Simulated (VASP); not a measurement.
Wanted: the native input for a VASP 6.6.1 run.

* Task: single point
* Functional: HSE06
* Potentials or basis: VASP PAW PBE potentials, release 64 (Ag, Rh_pv)
* Cutoff: 520 eV
* k mesh: 6 × 6 × 4
* Occupations: fermi-dirac, width 0.05 eV
* Spin: no spin polarisation
* Dipole correction: no
* Grid for exact exchange (PRECFOCK): Normal
* Further INCAR settings: ALGO = Normal; EDIFF = 1e-06; NBANDS = 20
* Share of exact exchange: 0.25
* Screening parameter: 0.2079 1/Å

Crystal: AgRh.

```
CELL_PARAMETERS angstrom
2.79598 0.00000 0.00000
-1.39799 2.42139 0.00000
0.00000 0.00000 4.84045
ATOMIC_POSITIONS crystal
Ag 0.00000 0.00000 0.50000
Rh 0.66667 0.33333 0.00000
```

These files were run (other wordings do the same):

POSCAR

```
AgRh
1.0
    2.7959833597      0.0000000000      0.0000000000
   -1.3979916799      2.4213926181      0.0000000000
    0.0000000000      0.0000000000      4.8404479744
Ag Rh
1 1
Direct
    0.0000000000      0.0000000000      0.5000000000
    0.6666666667      0.3333333333      0.0000000000
```

INCAR.step1

```
  PREC = Accurate
  ENCUT = 520
  EDIFF = 1E-5
  ISMEAR = -1
  SIGMA = 0.05
  LREAL = F
  LASPH = T
  NELM = 100
  ALGO = Normal
  ISIF = 2
  LWAVE = T
  NBANDS = 20
  GGA = PE
```

INCAR.step2

```
  PREC = Accurate
  ENCUT = 520
  EDIFF = 1E-6
  ISMEAR = -1
  SIGMA = 0.05
  LREAL = F
  LASPH = T
  NELM = 100
  ALGO = Normal
  ISIF = 2
  LWAVE = F
  LCHARG = T
  GGA = PE
  LHFCALC = T
  HFSCREEN = 0.2079
  PRECFOCK = Normal
  LELF = T
  LVHAR = T
  NBANDS = 20
  ISTART = 1
```

KPOINTS

```
Automatic mesh
0
Gamma
  6 6 4
```

Potentials or basis: VASP PAW PBE potentials, release 64 (Ag, Rh_pv).

Launch:

```console
$ cat potpaw_PBE.64/Ag/POTCAR potpaw_PBE.64/Rh_pv/POTCAR > POTCAR
$ cp INCAR.step1 INCAR
$ mpirun -np 1 vasp_std > vasp.out
$ cp INCAR.step2 INCAR
$ mpirun -np 1 vasp_std > vasp.out
```

Results of the run:

- Pressure: -8.7 GPa
- Band gap on the k mesh: zero (bands 13 and 14 overlap by 2.01 eV)

Caveat: the k points lie up to 0.43 Å⁻¹ apart, too coarse for converged energies and pressures of a metal; the PAW data sets were made with another functional, which shifts forces and pressure a little.

It took 32 min on 1 thread of Intel(R) Xeon(R) 6975P-C (Granite Rapids) (shared host), peak memory 0.27 GiB.
